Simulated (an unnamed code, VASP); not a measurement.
**MoS2 in VASP and in the unnamed code**

File POSCAR:

```
MoS2
1.0
    3.1730083673      0.0000000000      0.0000000000
   -1.5865041836      2.7479058525      0.0000000000
    0.0000000000      0.0000000000     12.4354192521
Mo S
2 4
Direct
    0.6666666667      0.3333333333      0.2500161476
    0.3333333333      0.6666666667      0.7499838524
    0.3333333333      0.6666666667      0.3751203003
    0.6666666667      0.3333333333      0.8750883708
    0.3333333333      0.6666666667      0.1249116292
    0.6666666667      0.3333333333      0.6248796997
```

Contents of INCAR.step1:

```
SYSTEM = MoS2
ALGO = Normal
EDIFF = 1E-5
ENCUT = 520
GGA = PE
ISIF = 2
ISMEAR = 0
KPAR = 4
LASPH = .TRUE.
LCHARG = .FALSE.
LREAL = .FALSE.
LWAVE = .TRUE.
NBANDS = 35
NELM = 100
PREC = Accurate
SIGMA = 0.01
```

File INCAR.step2:

```
SYSTEM = MoS2
ALGO = Normal
EDIFF = 1E-6
ENCUT = 520
GGA = PE
HFSCREEN = 0.2079
ISIF = 2
ISMEAR = 0
ISTART = 1
KPAR = 4
LASPH = .TRUE.
LCHARG = .FALSE.
LHFCALC = .TRUE.
LREAL = .FALSE.
LWAVE = .FALSE.
NBANDS = 35
NELM = 100
PREC = Accurate
PRECFOCK = Fast
SIGMA = 0.01
```

The input KPOINTS:

```
k-points
0
G
  6 6 2
  0 0 0
```

Input for the unnamed code:

```yaml
crystal:
  lattice:
    - [3.1730083673, 0.0, 0.0]
    - [-1.5865041836, 2.7479058525, 0.0]
    - [0.0, 0.0, 12.4354192521]
  atoms:
    - { symbol: Mo, position: [0.6666666667, 0.3333333333, 0.2500161476] }
    - { symbol: Mo, position: [0.3333333333, 0.6666666667, 0.7499838524] }
    - { symbol: S, position: [0.3333333333, 0.6666666667, 0.3751203003] }
    - { symbol: S, position: [0.6666666667, 0.3333333333, 0.8750883708] }
    - { symbol: S, position: [0.3333333333, 0.6666666667, 0.1249116292] }
    - { symbol: S, position: [0.6666666667, 0.3333333333, 0.6248796997] }
kpoints:
  mp_grid: { grid: [6, 6, 2] }
hamiltonian:
  xc: hse06
scf:
  occupations: { method: fixed }
  n_extra_bands: 5
output:
  forces: true
  stress: true
  eigenvalues: true
```

Alike in both runs: task single point; functional HSE06; k mesh 6 × 6 × 2; no spin polarisation.

```csv
,VASP,unnamed code
version,VASP 6.6.1,unnamed code
potentials or method,"VASP PAW PBE potentials, release 64 (Mo_sv, S)","plane waves, PAW"
plane-wave cutoff (eV),520,420
occupations,"gaussian, width 0.01 eV",fixed
valence electrons in the cell,52,52
```

|  | VASP | unnamed code | unnamed code less VASP |
| --- | --- | --- | --- |
| gap on the k mesh at the Fermi level (eV) | 1.50 | 1.48 | -0.020 |
| pressure (GPa) | -2.6 | -2.4 | +0.23 |
| traceless stress, the component that is largest in VASP (GPa) | 0.77 | 0.87 | +0.102 |
| rms of the force components (eV/Å) | 0.205 | 0.191 | -0.0132 |

Atom by atom the forces differ by 0.013 eV/Å (rms over components). The unnamed code's warnings: stress exchange threshold loose, stress scf threshold loose.

How long it took:

|  | VASP | unnamed code |
| --- | --- | --- |
| wall time | not given | 20 s |
| run on | 4 cores (one MPI rank each) | 4 threads |
| processor | Intel Xeon Platinum 8259CL (Skylake/Cascade Lake) | Arm Neoverse V2 |
| launch command | `mpirun -np 4 vasp_std > vasp.out` | `dft run input.yaml --threads 4 --pin off --max-ram 4608MiB --backend cpu --events-out ev --progress --plain --runs-dir out` |

Each time is that of a single run on a host shared with other jobs, which can slow it. A run may also have computed things that aren't shown. The unnamed code was a development build.
